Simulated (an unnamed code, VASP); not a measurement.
# Two plane-wave programs on Zr3S2

Contents of INCAR:

```
  ALGO = Normal
  EDIFF = 1E-6
  ENCUT = 520
  GGA = PS
  ISIF = 2
  ISMEAR = 0
  LASPH = True
  LCHARG = True
  LELF = True
  LREAL = False
  LVHAR = True
  LWAVE = False
  NBANDS = 32
  NELM = 80
  PREC = Accurate
  SIGMA = 0.15
```

KPOINTS

```
k-points
0
Gamma
  12 12 12
```

POSCAR

```
Zr3S2
1.0
    3.0240356754      1.7459278112      3.0820130201
   -3.0240356754      1.7459278112      3.0820130201
    0.0000000000     -3.4918556224      3.0820130202
Zr S
3 2
Direct
    0.1618381723      0.8381618277      0.5000000000
    0.5000000000      0.1618381723      0.8381618277
    0.8381618277      0.5000000000      0.1618381723
    0.3349612457      0.3349612457      0.3349612457
    0.6650387543      0.6650387543      0.6650387543
```

Input for the unnamed code:

```yaml
crystal:
  lattice:
    - [3.0240356754, 1.7459278112, 3.0820130201]
    - [-3.0240356754, 1.7459278112, 3.0820130201]
    - [0.0, -3.4918556224, 3.0820130202]
  atoms:
    - { symbol: Zr, position: [0.1618381723, 0.8381618277, 0.5] }
    - { symbol: Zr, position: [0.5, 0.1618381723, 0.8381618277] }
    - { symbol: Zr, position: [0.8381618277, 0.5, 0.1618381723] }
    - { symbol: S, position: [0.3349612457, 0.3349612457, 0.3349612457] }
    - { symbol: S, position: [0.6650387543, 0.6650387543, 0.6650387543] }
basis:
  ecutwfc: 420
kpoints:
  mp_grid: { grid: [12, 12, 12] }
hamiltonian:
  xc: pbesol
scf:
  occupations: { method: gaussian, width: 0.15 }
output:
  forces: true
  stress: true
  eigenvalues: true
```

Alike in both runs: task single point; functional PBEsol; k mesh 12 × 12 × 12; occupations gaussian, width 0.15 eV; no spin polarisation.

|  | VASP | unnamed code |
| --- | --- | --- |
| version | VASP 6.6.1 | unnamed code |
| potentials or method | VASP PAW PBE potentials, release 64 (Zr_sv, S) | scalar-relativistic, plane waves, PAW |
| plane-wave cutoff (eV) | 520 | 420 |
| valence electrons in the cell | 48 | 48 |

The unnamed code gave:

- gap on the k mesh at the Fermi level (eV): none
- pressure (GPa): 2.6
- traceless stress, the component that is largest in VASP (GPa): 10.90
- rms of the force components (eV/Å): 0.143

Question: Which values does VASP return?

Answer: gap on the k mesh at the Fermi level (eV): none; pressure (GPa): 2.8; traceless stress, the component that is largest in VASP (GPa): 10.95; rms of the force components (eV/Å): 0.140.

VASP's potentials were made for PBE, not for PBEsol. Atom by atom the forces differ by 0.005 eV/Å (rms over components). A gap of «none» marks a metal or a gap that the smearing closes.

How long it took:

|  | unnamed code | VASP |
| --- | --- | --- |
| wall time | 18 s | not given |
| run on | 1 thread | 1 core |
| processor | Intel Xeon 6975P-C (Granite Rapids) | Intel Xeon Platinum 8259CL (Skylake/Cascade Lake) |
| launch command | `dft run input.yaml --threads 1 --pin off --max-ram 2560MiB --backend cpu --events-out ev --progress --plain --runs-dir out` | `mpirun -np 1 vasp_std > vasp.out` |

Each time is that of a single run on a host shared with other jobs, which can slow it. A run may also have computed things that aren't shown. The unnamed code was a development build.
